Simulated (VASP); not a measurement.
# SiGe (Pm-3m) in VASP: a series of runs

Aim: see how the results for SiGe move with the level of theory and the settings. Levels: r2SCAN, PBEsol. Tasks: single point.

All numbers are computed with VASP 6.6.1; they aren't measurements. Logs are shortened: lines on timing, memory, paths and dates and some standing lists are left out, and cuts for length are marked.

**1. The cell of the first run**

It takes space group Pm-3m (No. 221, cubic). The conventional cell has a = 3.210 Å, b = 3.210 Å, c = 3.210 Å, α = 90.00°, β = 90.00°, γ = 90.00°. Within 3.7 Å of Ge (site symmetry m-3m) lie 8 Si at 2.78 Å and 6 Ge at 3.21 Å. Within 3.7 Å of Si (site symmetry m-3m) lie 8 Ge at 2.78 Å and 6 Si at 3.21 Å.

**2. Single point, r2SCAN**

Contents of POSCAR:

```
SiGe
1.0
    3.2101506320      0.0000000000      0.0000000000
    0.0000000000      3.2101506320      0.0000000000
    0.0000000000      0.0000000000      3.2101506320
Ge Si
1 1
Direct
    0.0000000000      0.0000000000      0.0000000000
    0.5000000000      0.5000000000      0.5000000000
```

Contents of INCAR.step1:

```
SYSTEM = SiGe
PREC = Accurate ; ENCUT = 550
ISMEAR = -1 ; SIGMA = 0.02
LREAL = .False. ; LASPH = .True.
NELM = 120 ; NBANDS = 16
GGA = PE ; ALGO = Normal
EDIFF = 1E-5 ; LWAVE = .True.
LCHARG = .False. ; GGA_COMPAT = .False.
```

Contents of INCAR.step2:

```
SYSTEM = SiGe
PREC = Accurate ; ENCUT = 550
EDIFF = 1E-6 ; ISMEAR = -1
SIGMA = 0.02 ; LREAL = .False.
LASPH = .True. ; NELM = 120
ALGO = Normal ; ISIF = 2
LWAVE = .False. ; LCHARG = .False.
METAGGA = R2SCAN ; LMIXTAU = .True.
NBANDS = 16 ; ISTART = 1
GGA_COMPAT = .False.
```

Contents of KPOINTS:

```
Automatic mesh
0
Gamma
  3 3 3
  0 0 0
```

Potentials or basis: VASP PAW PBE potentials, release 64 (Ge_d, Si).

On the command line:

```console
cat potpaw_PBE.64/Ge_d/POTCAR potpaw_PBE.64/Si/POTCAR > POTCAR
cp INCAR.step1 INCAR
mpirun -np 1 vasp_std > vasp.out
cp INCAR.step2 INCAR
mpirun -np 1 vasp_std > vasp.out
```

OUTCAR:

```text
SYSTEM = SiGe
   PREC = Accurate
   ENCUT = 550
   EDIFF = 1E-6
   ISMEAR = -1
   LREAL = .False.
   LASPH = .True.
   NELM = 120
   ISIF = 2
   METAGGA = R2SCAN
   ISTART = 1

 ion  position               nearest neighbor table
   1  0.000  0.000  0.000-   2 2.78   2 2.78   2 2.78   2 2.78   2 2.78   2 2.78   2 2.78   2 2.78

   2  0.500  0.500  0.500-   1 2.78   1 2.78   1 2.78   1 2.78   1 2.78   1 2.78   1 2.78   1 2.78

  LATTYP: Found a simple cubic cell.
 ALAT       =     3.2101506320

  Lattice vectors:

 A1 = (   3.2101506320,   0.0000000000,   0.0000000000)
 A2 = (   0.0000000000,   3.2101506320,   0.0000000000)
 A3 = (   0.0000000000,   0.0000000000,   3.2101506320)

Analysis of symmetry for initial positions (statically):
=====================================================================
 Subroutine PRICEL returns:
 Original cell was already a primitive cell.

 Routine SETGRP: Setting up the symmetry group for a
 simple cubic supercell.

 Subroutine GETGRP returns: Found 48 space group operations
 (whereof 48 operations were pure point group operations)
 out of a pool of 48 trial point group operations.

The static configuration has the point symmetry O_h .

Analysis of symmetry for dynamics (positions and initial velocities):
=====================================================================
 Subroutine PRICEL returns:
 Original cell was already a primitive cell.

 Routine SETGRP: Setting up the symmetry group for a
 simple cubic supercell.

 Subroutine GETGRP returns: Found 48 space group operations
 (whereof 48 operations were pure point group operations)
 out of a pool of 48 trial point group operations.

The dynamic configuration has the point symmetry O_h .

 Subroutine INISYM returns: Found 48 space group operations
 (whereof 48 operations are pure point group operations),
 and found     1 'primitive' translations

----------------------------------------------------------------------------------------

                                     Primitive cell

  volume of cell :      33.0808

  direct lattice vectors                    reciprocal lattice vectors
     3.210150632  0.000000000  0.000000000     0.311511862  0.000000000  0.000000000
[... 59 lines left out ...]
   ISPIN  =      1    spin polarized calculation?
   LNONCOLLINEAR =      F non collinear calculations
   LSORBIT =      F    spin-orbit coupling
   LASPH  =      T    aspherical Exc in radial PAW
   ENCUT  =  550.0 eV  40.42 Ry    6.36 a.u.   6.14  6.14  6.14*2*pi/ulx,y,z
   NELM   =    120;   NELMIN=  2; NELMDL=  0     # of ELM steps
   EDIFF  = 0.1E-05   stopping-criterion for ELM
   LREAL  =      F    real-space projection
   EDIFFG = 0.1E-04   stopping-criterion for IOM
   NSW    =      0    number of steps for IOM
   IBRION =     -1    ionic relax: 0-MD 1-quasi-New 2-CG
   NFREE  =      0    steps in history (QN), initial steepest desc. (CG)
   ISIF   =      2    stress and relaxation
   ISYM   =      2    0-nonsym 1-usesym 2-fastsym
   POTIM  = 0.5000    time-step for ionic-motion
   TEBEG  =    0.0;   TEEND  =   0.0 temperature during run
   PSTRESS=    0.0 pullay stress
   NELECT =      18.0000    total number of electrons
   NUPDOWN=      -1.0000    fix difference up-down
   EMIN   =  10.00;   EMAX   =-10.00  energy-range for DOS
   EFERMI =   0.00;   METHOD = LEGACY
   ISMEAR =    -1;   SIGMA  =   0.02  broadening in eV -4-tet -1-fermi 0-gaus
   EFERMI_NEDOS =   21; number of points for ismear=-14 and -15
   IALGO  =     38    algorithm
   IMIX   =      4    mixing-type and parameters
     AMIX     =   0.40;   BMIX     =  1.00
     AMIX_MAG =   1.60;   BMIX_MAG =  1.00
  volume/ion in A,a.u.               =      16.54       111.62
  Fermi-wavevector in a.u.,A,eV,Ry     =   1.336514  2.525646 24.303683  1.786270
  Thomas-Fermi vector in A             =   2.465135
   LORBIT       =      0    0 simple, 1 ext, 2 COOP (PROOUT), +10 PAW based schemes
   METAGGA = R2SCAN    functional components
   LHFCALC =     F    Hartree Fock is set to
   AEXX    =    0.0000 exact exchange contribution
   IVDW    =     0    specifies the selected vdW correction
   LEPSILON=     F    determine dielectric tensor
   LRPA    =     F    only Hartree local field effects (RPA)
 non-spin polarized calculation
  energy-cutoff  :      550.00
  volume of cell :       33.08
 maximum number of plane-waves:       979
 NGX is ok and might be reduce to    28

 number of electron      18.0000013 magnetization

 Free energy of the ion-electron system (eV)
  ---------------------------------------------------
  ext. energy  EPLUGINS =         0.00000000
  ---------------------------------------------------
  free energy    TOTEN  =       -20.89074628 eV

  energy without entropy =      -20.88074585  energy(sigma->0) =      -20.88574606

 E-fermi :   9.3001     XC(G=0): -12.2525

 val. band max:        7.7714727325   @ k =   0.3333   0.3333   0.3333
 cond. band min:       9.3220668936   @ k =   0.3333   0.0000   0.0000
 fundamental gap:      1.5505941611
 Fermi energy:         9.3000928411

 k-point     1 :       0.0000    0.0000    0.0000
  band No.  band energies     occupation
      1     -17.0907      2.00000
      2     -17.0907      2.00000
      3     -17.0416      2.00000
      4     -17.0416      2.00000
      5     -17.0416      2.00000
      6      -6.2052      2.00000
[... 53 lines left out ...]
      3     -17.0713      2.00000
      4     -17.0288      2.00000
      5     -17.0288      2.00000
      6      -1.2047      2.00000
[... 8 lines left out ...]
     15      24.0074      0.00000
     16      24.0074      0.00000

------------------------ aborting loop because EDIFF is reached ----------------------------------------

  FORCE on cell =-STRESS in cart. coord.  units (eV):
  Direction    XX          YY          ZZ          XY          YZ          ZX
  --------------------------------------------------------------------------------------
  -------------------------------------------------------------------------------------
  Total        1.9882170      1.9882170      1.9882170      0.0000000     -0.0000000      0.0000000
  in kB       96.2937592     96.2937592     96.2937592      0.0000000     -0.0000000      0.0000000
  external PRESSURE =      96.2937592 kB  Pullay stress =       0.0000000 kB

 VOLUME and BASIS-vectors are now :
 -----------------------------------------------------------------------------
  energy-cutoff  :      550.00
  volume of cell :       33.08
      direct lattice vectors                 reciprocal lattice vectors
     3.210150632  0.000000000  0.000000000     0.311511862  0.000000000  0.000000000
     0.000000000  3.210150632  0.000000000     0.000000000  0.311511862  0.000000000
     0.000000000  0.000000000  3.210150632     0.000000000  0.000000000  0.311511862

 POSITION                                       TOTAL-FORCE (eV/Angst)
 -----------------------------------------------------------------------------------
      0.00000      0.00000      0.00000         0.000000      0.000000      0.000000
      1.60508      1.60508      1.60508         0.000000      0.000000      0.000000
 -----------------------------------------------------------------------------------
    total drift:                               -0.000000     -0.000000     -0.000000

  FREE ENERGIE OF THE ION-ELECTRON SYSTEM (eV)
  ---------------------------------------------------
  free  energy   TOTEN  =       -20.8907462809 eV

  energy  without entropy=      -20.8807458465  energy(sigma->0) =      -20.88574606
```

Wall time 26 s (1 thread of Intel Xeon 8481C, shared host); peak memory 0.15 GiB.

What came out:

| Property | Result |
| --- | --- |
| Free energy | -20.8907 eV |
| Pressure | 9.6 GPa |
| Band gap on the k mesh | zero (bands 9 and 10 overlap by 1.59 eV) |

Caveat: the k points lie up to 0.65 Å⁻¹ apart, too coarse for converged energies and pressures of a metal; the structure was generated, so it needn't be the stable form of SiGe; the PAW data sets were made with another functional, which shifts forces and pressure a little.

**3. Single point, PBEsol**

Contents of INCAR:

```
PREC = Accurate ; ENCUT = 500
EDIFF = 1E-6 ; ISMEAR = -1
SIGMA = 0.02 ; LREAL = F
LASPH = T ; NELM = 120
ALGO = Normal ; ISIF = 2
LWAVE = F ; LCHARG = F
GGA = PS ; NBANDS = 16
GGA_COMPAT = F
```

Contents of KPOINTS:

```
regular mesh
0
Gamma
  6 6 6
```

POSCAR is that of step 2.

Potentials or basis: VASP PAW PBE potentials, release 64 (Ge_d, Si).

On the command line:

```console
cat potpaw_PBE.64/Ge_d/POTCAR potpaw_PBE.64/Si/POTCAR > POTCAR
mpirun -np 1 vasp_std > vasp.out
```

OUTCAR:

```text
PREC = Accurate
   ENCUT = 500
   EDIFF = 1E-6
   ISMEAR = -1
   LREAL = F
   LASPH = T
   NELM = 120
   ISIF = 2
   GGA = PS

 ion  position               nearest neighbor table
   1  0.000  0.000  0.000-   2 2.78   2 2.78   2 2.78   2 2.78   2 2.78   2 2.78   2 2.78   2 2.78

   2  0.500  0.500  0.500-   1 2.78   1 2.78   1 2.78   1 2.78   1 2.78   1 2.78   1 2.78   1 2.78

  LATTYP: Found a simple cubic cell.
 ALAT       =     3.2101506320

  Lattice vectors:

 A1 = (   3.2101506320,   0.0000000000,   0.0000000000)
 A2 = (   0.0000000000,   3.2101506320,   0.0000000000)
 A3 = (   0.0000000000,   0.0000000000,   3.2101506320)

Analysis of symmetry for initial positions (statically):
=====================================================================
 Subroutine PRICEL returns:
 Original cell was already a primitive cell.

 Routine SETGRP: Setting up the symmetry group for a
 simple cubic supercell.

 Subroutine GETGRP returns: Found 48 space group operations
[... 155 lines left out ...]
  ---------------------------------------------------
  free energy    TOTEN  =        -9.88195088 eV

  energy without entropy =       -9.87896898  energy(sigma->0) =       -9.88045993

 E-fermi :   8.0328     XC(G=0): -11.4171

 val. band max:        8.0238543973   @ k =   0.5000   0.1667   0.0000
 cond. band min:       8.1013370127   @ k =   0.1667   0.0000   0.0000
 fundamental gap:      0.0774826153
 Fermi energy:         8.0328212866

 k-point     1 :       0.0000    0.0000    0.0000
  band No.  band energies     occupation
      1     -16.3536      2.00000
      2     -16.3536      2.00000
      3     -16.3066      2.00000
      4     -16.3066      2.00000
      5     -16.3066      2.00000
      6      -5.5261      2.00000
[... 357 lines left out ...]
      3     -16.3444      2.00000
      4     -16.2742      2.00000
      5     -16.2742      2.00000
      6       2.9357      2.00000
[... 8 lines left out ...]
     15      27.9883      0.00000
     16      28.1614      0.00000

------------------------ aborting loop because EDIFF is reached ----------------------------------------

  FORCE on cell =-STRESS in cart. coord.  units (eV):
  Direction    XX          YY          ZZ          XY          YZ          ZX
  --------------------------------------------------------------------------------------
  -------------------------------------------------------------------------------------
  Total        0.1919512      0.1919512      0.1919512      0.0000000     -0.0000000     -0.0000000
  in kB        9.2966233      9.2966233      9.2966233      0.0000000     -0.0000000     -0.0000000
  external PRESSURE =       9.2966233 kB  Pullay stress =       0.0000000 kB

 VOLUME and BASIS-vectors are now :
 -----------------------------------------------------------------------------
  energy-cutoff  :      500.00
  volume of cell :       33.08
      direct lattice vectors                 reciprocal lattice vectors
     3.210150632  0.000000000  0.000000000     0.311511862  0.000000000  0.000000000
     0.000000000  3.210150632  0.000000000     0.000000000  0.311511862  0.000000000
     0.000000000  0.000000000  3.210150632     0.000000000  0.000000000  0.311511862

 POSITION                                       TOTAL-FORCE (eV/Angst)
 -----------------------------------------------------------------------------------
      0.00000      0.00000      0.00000         0.000000      0.000000      0.000000
      1.60508      1.60508      1.60508         0.000000      0.000000      0.000000
 -----------------------------------------------------------------------------------
    total drift:                                0.000000      0.000000      0.000000

  FREE ENERGIE OF THE ION-ELECTRON SYSTEM (eV)
  ---------------------------------------------------
  free  energy   TOTEN  =        -9.8819508787 eV

  energy  without entropy=       -9.8789689756  energy(sigma->0) =       -9.88045993
```

OSZICAR:

```text
N       E                     dE             d eps       ncg     rms          rms(c)
DAV:   1     0.826819875931E+02    0.82682E+02   -0.86621E+03   736   0.256E+03
DAV:   2    -0.830060667049E+00   -0.83512E+02   -0.79725E+02   696   0.446E+02
DAV:   3    -0.976741644221E+01   -0.89374E+01   -0.88893E+01   808   0.801E+01
DAV:   4    -0.992265341411E+01   -0.15524E+00   -0.15521E+00   816   0.106E+01
DAV:   5    -0.992528435915E+01   -0.26309E-02   -0.26309E-02   856   0.159E+00    0.257E+00
DAV:   6    -0.989528550203E+01    0.29999E-01   -0.22222E-02   816   0.264E+00    0.141E+00
DAV:   7    -0.988232029479E+01    0.12965E-01   -0.15470E-02   856   0.158E+00    0.102E-01
DAV:   8    -0.988196176477E+01    0.35853E-03   -0.10449E-03   880   0.569E-01    0.712E-02
DAV:   9    -0.988195064416E+01    0.11121E-04   -0.36811E-05   872   0.874E-02    0.182E-02
DAV:  10    -0.988195087874E+01   -0.23458E-06   -0.31327E-06   840   0.164E-02
   1 F= -.98819509E+01 E0= -.98804599E+01  d E =-.298190E-02
```

It used 9.5 s of CPU time on 1 thread of Intel Xeon 8481C, on a shared host.

Results:

```
Free energy            : -9.8820 eV
Pressure               : 0.9 GPa
Band gap on the k mesh : zero (bands 9 and 10 overlap by 5.34 eV)
```

Caveat: the structure was generated, so it needn't be the stable form of SiGe; the PAW data sets were made with another functional, which shifts forces and pressure a little.

The gap in the log of VASP goes by the Fermi energy; the results here count the filled bands.